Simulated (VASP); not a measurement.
# TaO3 in VASP: a series of runs

Runs on TaO3. Level: PBE+D3(BJ). Tasks: single point.

All numbers are computed with VASP 6.6.1; they aren't measurements. Logs are shortened: lines on timing, memory, paths and dates and some standing lists are left out, and cuts for length are marked.

## Step 1: The cell of the first run

The cell holds a slab with vacuum, 4 atoms: a = 3.028 Å, b = 3.028 Å, c = 19.253 Å, α = 90.00°, β = 90.00°, γ = 120.00°.

## Step 2: Single point, PBE+D3(BJ), collinear spin

File INCAR:

```
SYSTEM = TaO3
PREC = Accurate
ENCUT = 520
EDIFF = 1E-6
ISMEAR = 0
SIGMA = 0.1
LREAL = .False.
LASPH = .True.
NELM = 200
ALGO = Normal
ISIF = 2
LWAVE = .False.
LCHARG = .False.
ISPIN = 2
MAGMOM = 0 0 0 2
LORBIT = 11
LMAXMIX = 4
LDIPOL = .True.
IDIPOL = 3
DIPOL = 0.5 0.5 0.305
GGA = PE
IVDW = 12
NBANDS = 26
GGA_COMPAT = .False.
NELMDL = -8
```

File KPOINTS:

```
Automatic mesh
0
Gamma
  9 9 1
  0 0 0
```

File POSCAR:

```
TaO3
1.0
    3.0283507987      0.0000000000      0.0000000000
   -1.5141753994      2.6226287233      0.0000000000
    0.0000000000      0.0000000000     19.2525760668
Ta O
1 3
Direct
    0.0000000000      0.0000000000      0.2662650450
    0.3333333333      0.6666666667      0.3247656856
    0.6666666667      0.3333333333      0.2077644044
    1.1111111111     -0.1111111111      0.4218955447
```

Potentials or basis: VASP PAW PBE potentials, release 64 (Ta_pv, O).

Launch:

```bash
> cat potpaw_PBE.64/Ta_pv/POTCAR potpaw_PBE.64/O/POTCAR > POTCAR
> mpirun -np 1 vasp_std > vasp.out
```

OUTCAR:

```text
SYSTEM = TaO3
   PREC = Accurate
   ENCUT = 520
   EDIFF = 1E-6
   ISMEAR = 0
   LREAL = .False.
   LASPH = .True.
   NELM = 200
   ISIF = 2
   ISPIN = 2
   LORBIT = 11
   GGA = PE
   IVDW = 12
   NELMDL = -8
 IVDW          = 12

 ion  position               nearest neighbor table
   1  0.000  0.000  0.266-   3 2.08   2 2.08   3 2.08   2 2.08   3 2.08   2 2.08
   2  0.333  0.667  0.325-   1 2.08   1 2.08   1 2.08
   3  0.667  0.333  0.208-   1 2.08   1 2.08   1 2.08
   4  0.111  0.889  0.422-

  LATTYP: Found a hexagonal cell.
 ALAT       =     3.0283507987
 C/A-ratio  =     6.3574458002

  Lattice vectors:

 A1 = (   3.0283507987,   0.0000000000,   0.0000000000)
 A2 = (  -1.5141753994,   2.6226287233,   0.0000000000)
 A3 = (   0.0000000000,   0.0000000000,  19.2525760668)

Analysis of symmetry for initial positions (statically):
=====================================================================
 Subroutine PRICEL returns:
 Original cell was already a primitive cell.

 Routine SETGRP: Setting up the symmetry group for a
 hexagonal supercell.

 Subroutine GETGRP returns: Found  2 space group operations
 (whereof  2 operations were pure point group operations)
 out of a pool of 24 trial point group operations.

The static configuration has the point symmetry C_1h.

Analysis of symmetry for dynamics (positions and initial velocities):
=====================================================================
 Subroutine PRICEL returns:
 Original cell was already a primitive cell.

 Routine SETGRP: Setting up the symmetry group for a
 hexagonal supercell.

 Subroutine GETGRP returns: Found  2 space group operations
 (whereof  2 operations were pure point group operations)
 out of a pool of 24 trial point group operations.

The dynamic configuration has the point symmetry C_1h.

Analysis of structural, dynamic, and magnetic symmetry:
=====================================================================
 Subroutine PRICEL returns:
 Original cell was already a primitive cell.

 Routine SETGRP: Setting up the symmetry group for a
 hexagonal supercell.

 Subroutine GETGRP returns: Found  2 space group operations
 (whereof  2 operations were pure point group operations)
 out of a pool of 24 trial point group operations.

The overall configuration has the point symmetry C_1h.

 Subroutine INISYM returns: Found  2 space group operations
 (whereof  2 operations are pure point group operations),
 and found     1 'primitive' translations

----------------------------------------------------------------------------------------

                                     Primitive cell

  volume of cell :     152.9086

  direct lattice vectors                    reciprocal lattice vectors
     3.028350799  0.000000000  0.000000000     0.330212735  0.190648411  0.000000000
    -1.514175399  2.622628723  0.000000000     0.000000000  0.381296823  0.000000000
     0.000000000  0.000000000 19.252576067     0.000000000  0.000000000  0.051941101

  length of vectors
     3.028350799  3.028350799 19.252576067     0.381296823  0.381296823  0.051941101

  position of ions in fractional coordinates (direct lattice)
     0.000000000  0.000000000  0.266265045
     0.333333333  0.666666667  0.324765686
     0.666666667  0.333333333  0.207764404
     0.111111111  0.888888889  0.421895545

  ion indices of the primitive-cell ions
   primitive index   ion index
                 1           1
                 2           2
                 3           3
                 4           4

----------------------------------------------------------------------------------------

 KPOINTS: Automatic mesh

Automatic generation of k-mesh.
 Grid dimensions read from file:
 generate k-points for:    9    9    1

 Generating k-lattice:

  Cartesian coordinates                     Fractional coordinates (reciprocal lattice)
     0.036690304  0.021183157  0.000000000     0.111111111 -0.000000000  0.000000000
     0.000000000  0.042366314  0.000000000     0.000000000  0.111111111  0.000000000
     0.000000000  0.000000000  0.051941101     0.000000000  0.000000000  1.000000000

  Length of vectors
     0.042366314  0.042366314  0.051941101

  Shift w.r.t. Gamma in fractional coordinates (k-lattice)
     0.000000000  0.000000000  0.000000000

 Subroutine IBZKPT returns following result:
 ===========================================

 Found     25 irreducible k-points:

 Following reciprocal coordinates:
            Coordinates               Weight
  0.000000  0.000000  0.000000      1.000000
  0.111111 -0.000000  0.000000      4.000000
 -0.111111  0.111111  0.000000      2.000000
  0.222222 -0.000000  0.000000      4.000000
 -0.222222  0.222222  0.000000      2.000000
  0.333333  0.000000  0.000000      4.000000
[... 16 lines left out ...]
 -0.222222 -0.444444  0.000000      4.000000
  0.444444  0.333333  0.000000      4.000000
   k-points           NKPTS =     25   k-points in BZ     NKDIM =     25   number of bands    NBANDS=     26
   number of dos      NEDOS =    301   number of ions     NIONS =      4
   total plane-waves  NPLWV =  82944
   dimension x,y,z NGX =    24 NGY =   24 NGZ =  144
   dimension x,y,z NGXF=    48 NGYF=   48 NGZF=  288
   ions per type =               1   3
   NGX,Y,Z   is equivalent  to a cutoff of  13.18, 13.18, 12.43 a.u.
   NGXF,Y,Z  is equivalent  to a cutoff of  26.35, 26.35, 24.87 a.u.
 SYSTEM =  TaO3
   PREC   = accura    normal or accurate (medium, high low for compatibility)
   ISTART =      0    job   : 0-new  1-cont  2-samecut
   ICHARG =      2    charge: 1-file 2-atom 10-const
   ISPIN  =      2    spin polarized calculation?
   LNONCOLLINEAR =      F non collinear calculations
   LSORBIT =      F    spin-orbit coupling
   LASPH  =      T    aspherical Exc in radial PAW
   ENCUT  =  520.0 eV  38.22 Ry    6.18 a.u.   5.63  5.63 35.80*2*pi/ulx,y,z
   NELM   =    200;   NELMIN=  2; NELMDL= -8     # of ELM steps
   EDIFF  = 0.1E-05   stopping-criterion for ELM
   LREAL  =      F    real-space projection
   EDIFFG = 0.1E-04   stopping-criterion for IOM
   NSW    =      0    number of steps for IOM
   IBRION =     -1    ionic relax: 0-MD 1-quasi-New 2-CG
   NFREE  =      0    steps in history (QN), initial steepest desc. (CG)
   ISIF   =      2    stress and relaxation
   ISYM   =      2    0-nonsym 1-usesym 2-fastsym
   POTIM  = 0.5000    time-step for ionic-motion
   TEBEG  =    0.0;   TEEND  =   0.0 temperature during run
   PSTRESS=    0.0 pullay stress
   NELECT =      29.0000    total number of electrons
   NUPDOWN=      -1.0000    fix difference up-down
   EMIN   =  10.00;   EMAX   =-10.00  energy-range for DOS
   EFERMI =   0.00;   METHOD = LEGACY
   ISMEAR =     0;   SIGMA  =   0.10  broadening in eV -4-tet -1-fermi 0-gaus
   EFERMI_NEDOS =   21; number of points for ismear=-14 and -15
   IALGO  =     38    algorithm
   IMIX   =      4    mixing-type and parameters
     AMIX     =   0.40;   BMIX     =  1.00
     AMIX_MAG =   1.60;   BMIX_MAG =  1.00
  volume/ion in A,a.u.               =      38.23       257.97
  Fermi-wavevector in a.u.,A,eV,Ry     =   0.940582  1.777443 12.037012  0.884695
  Thomas-Fermi vector in A             =   2.068009
   LORBIT       =     11    0 simple, 1 ext, 2 COOP (PROOUT), +10 PAW based schemes
   GGA     = PE    functional components
   LHFCALC =     F    Hartree Fock is set to
   AEXX    =    0.0000 exact exchange contribution
   IVDW    =    12    specifies the selected vdW correction
   LEPSILON=     F    determine dielectric tensor
   LRPA    =     F    only Hartree local field effects (RPA)
 spin polarized calculation
 Gauss-broadening in eV      SIGMA  =   0.10
  energy-cutoff  :      520.00
  volume of cell :      152.91
 maximum number of plane-waves:      4199
   NGX = 11   NGY = 11   NGZ = 71

 dipolmoment           0.000000      0.000000     -0.017004 electrons x Angstroem

 number of electron      29.0000009 magnetization       1.6986749

 dipolmoment           0.000000      0.000000      0.115273 electrons x Angstroem

 Free energy of the ion-electron system (eV)
  ---------------------------------------------------
  ext. energy  EPLUGINS =         0.00000000
  ---------------------------------------------------
  free energy    TOTEN  =       -30.76446195 eV

  energy without entropy =      -30.75185618  energy(sigma->0) =      -30.75815906

 E-fermi :  -3.2901     XC(G=0):  -3.9447

 val. band max:       -3.3109852117   @ k =  -0.2222   0.2222   0.0000
 cond. band min:      -3.2478000436   @ k =  -0.2222   0.4444   0.0000
 fundamental gap:      0.0631851680
 Fermi energy:        -3.2900969926

 spin component 1

 k-point     1 :       0.0000    0.0000    0.0000
  band No.  band energies     occupation
      1     -39.8197      1.00000
      2     -39.5064      1.00000
      3     -39.5029      1.00000
      4     -24.4725      1.00000
      5     -22.7754      1.00000
      6     -21.1814      1.00000
[... 685 lines left out ...]
     25       8.4241      0.00000
     26       8.6368      0.00000

 [... further k-points ...]

 spin component 2

 k-point     1 :       0.0000    0.0000    0.0000
  band No.  band energies     occupation
      1     -39.8994      1.00000
      2     -39.5810      1.00000
      3     -39.5757      1.00000
      4     -24.4459      1.00000
      5     -22.6857      1.00000
      6     -18.2809      1.00000
[... 685 lines left out ...]
     25       8.3671      0.00000
     26       8.6034      0.00000

 [... further k-points ...]

------------------------ aborting loop because EDIFF is reached ----------------------------------------

 vacuum level on the upper side and lower side of the slab       (xc-potential included)         1.265        -1.279

 Edisp (eV)   -0.53981

 E8    (eV) :    -0.2288

  FORCE on cell =-STRESS in cart. coord.  units (eV):
  Direction    XX          YY          ZZ          XY          YZ          ZX
  --------------------------------------------------------------------------------------
  -------------------------------------------------------------------------------------
  Total       0.73242     0.13294    -0.97009    -0.51916     0.22277    -0.38586
  in kB       7.67426     1.39294   -10.16463    -5.43978     2.33416    -4.04306
  external pressure =       -0.37 kB  Pullay stress =        0.00 kB

 VOLUME and BASIS-vectors are now :
 -----------------------------------------------------------------------------
  energy-cutoff  :      520.00
  volume of cell :      152.91
      direct lattice vectors                 reciprocal lattice vectors
     3.028350799  0.000000000  0.000000000     0.330212735  0.190648411  0.000000000
    -1.514175399  2.622628723  0.000000000     0.000000000  0.381296823  0.000000000
     0.000000000  0.000000000 19.252576067     0.000000000  0.000000000  0.051941101

 POSITION                                       TOTAL-FORCE (eV/Angst)
 -----------------------------------------------------------------------------------
      0.00000      0.00000      5.12629        -0.191339      0.110470      1.240748
     -0.00000      1.74842      6.25258         0.299220     -0.172755     -1.449531
      1.51418      0.87421      4.00000         0.097212     -0.056125     -0.024143
     -1.00945      2.33123      8.12258        -0.205092      0.118410      0.232926
 -----------------------------------------------------------------------------------
    total drift:                                0.000204     -0.000118     -0.000658

  FREE ENERGIE OF THE ION-ELECTRON SYSTEM (eV)
  ---------------------------------------------------
  free  energy   TOTEN  =       -31.3042761341 eV

  energy  without entropy=      -31.2916703638  energy(sigma->0) =      -31.29797325

 vacuum level on the upper side and lower side of the slab         4.435         1.856

 total charge

# of ion       s       p       d       tot
------------------------------------------
    1        0.311   6.275   2.228   8.813
    2        1.586   3.421   0.000   5.007
    3        1.574   3.460   0.000   5.033
    4        1.628   2.949   0.000   4.576
--------------------------------------------------
tot          5.098  16.104   2.228  23.430

 magnetization (x)

# of ion       s       p       d       tot
------------------------------------------
    1       -0.002   0.000  -0.111  -0.112
    2        0.008   0.036   0.000   0.044
    3       -0.000  -0.010   0.000  -0.010
    4        0.015   1.467   0.000   1.482
--------------------------------------------------
tot          0.021   1.493  -0.111   1.403
```

Wall time 19 min (1 thread of Oxide Virtual Turin-like, shared host); peak memory 0.4 GiB.

What came out:

* Free energy: -31.3043 eV
* Largest force: 1.490 eV/Å
* Net moment: 1.70 μB per cell
* Site moments: Ta -0.11; O +0.04, -0.01, +1.48 μB
* Valence electrons inside the program's atomic spheres: Ta 8.81; O 5.01, 5.03, 4.58
* Dispersion energy per atom: -0.135 eV

Forces on the atoms (eV/Å):
```
Ta  -0.191  0.110  1.241
O    0.299 -0.173 -1.450
O    0.097 -0.056 -0.024
O   -0.205  0.118  0.233
```

Levels at points of the mesh, in eV from the Fermi level:
Spin up:
| k point | band 11 | band 12 | band 13 | band 14 | band 15 | band 16 | band 17 | band 18 | band 19 | band 20 |
| --- | --- | --- | --- | --- | --- | --- | --- | --- | --- | --- |
| (0.00, 0.00, 0.00) | -4.02 | -3.99 | -2.49 | -1.95 | -1.82 | 0.23 | 0.29 | 1.78 | 3.29 | 5.16 |
Spin down:
```tsv
k point	band 11	band 12	band 13	band 14	band 15	band 16	band 17	band 18
(0.00, 0.00, 0.00)	-3.98	-3.96	-0.14	0.14	0.14	1.11	1.11	1.86
```

Caveat: spin-orbit coupling is left out, which moves the levels of the heavy elements.

(Part 1 of 2 ends here.)
